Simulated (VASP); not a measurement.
Set up this calculation in VASP 6.6.1, as the native input.

* Task: single point
* Functional: r2SCAN
* Potentials or basis: VASP PAW PBE potentials, release 64 (Cm, Se)
* Cutoff: 520 eV
* k mesh: 8 × 8 × 8
* Occupations: gaussian, width 0.05 eV
* Spin: collinear spin
* Starting moments: [7.34, 0.0, 0.0] μB
* Dipole correction: no
* Further INCAR settings: ALGO = Normal; EDIFF = 1e-06; NBANDS = 26

CmSe2:

```xyz
3
Lattice="0.0000 3.4547 3.4547 3.4547 0.0000 3.4547 3.4547 3.4547 0.0000" Properties=species:S:1:pos:R:3 pbc="T T T"
Cm    0.0000    0.0000    0.0000
Se    1.7274    1.7274    1.7274
Se    5.1821    5.1821    5.1821
```

The input as run:

POSCAR

```
CmSe2
1.0
    0.0000000000      3.4547043033      3.4547043033
    3.4547043033      0.0000000000      3.4547043033
    3.4547043033      3.4547043033      0.0000000000
Cm Se
1 2
Direct
    0.0000000000      0.0000000000      0.0000000000
    0.2500000000      0.2500000000      0.2500000000
    0.7500000000      0.7500000000      0.7500000000
```

INCAR.step1

```
SYSTEM = CmSe2
PREC = Accurate ; ENCUT = 520
ISMEAR = 0 ; SIGMA = 0.05
LREAL = .False. ; LASPH = .True.
NELM = 150 ; ISPIN = 2
MAGMOM = 7.34 0 0 ; LMAXMIX = 6
NBANDS = 26 ; GGA = PE
ALGO = Normal ; EDIFF = 1E-4
LWAVE = .True. ; LCHARG = .False.
```

INCAR.step2

```
SYSTEM = CmSe2
PREC = Accurate ; ENCUT = 520
EDIFF = 1E-6 ; ISMEAR = 0
SIGMA = 0.05 ; LREAL = .False.
LASPH = .True. ; NELM = 150
ALGO = Normal ; ISIF = 2
LWAVE = .False. ; LCHARG = .False.
ISPIN = 2 ; MAGMOM = 7.34 0 0
LORBIT = 11 ; LMAXMIX = 6
METAGGA = R2SCAN ; LMIXTAU = .True.
NBANDS = 26 ; ISTART = 1
```

KPOINTS

```
Automatic mesh
0
Gamma
  8 8 8
  0 0 0
```

Potentials or basis: VASP PAW PBE potentials, release 64 (Cm, Se).

Command:

```bash
$ cat potpaw_PBE.64/Cm/POTCAR potpaw_PBE.64/Se/POTCAR > POTCAR
$ cp INCAR.step1 INCAR
$ mpirun -np 1 vasp_std > vasp.out
$ cp INCAR.step2 INCAR
$ mpirun -np 1 vasp_std > vasp.out
```

Results of the run:

The pressure is -0.4 GPa, the net moment is 6.10 μB per cell and the site moments are Cm +6.42; Se -0.28 μB. The valence electrons inside the program's atomic spheres are Cm 16.08; Se 3.90.

Caveat: the magnetic or orbital state may not be the lowest; the PAW data sets were made with another functional, which shifts forces and pressure a little.

Run time: 12 min on 1 thread of Intel(R) Xeon(R) Platinum 8259CL CPU @ 2.50GHz (Skylake/Cascade Lake), on a shared host, peak memory 0.33 GiB.
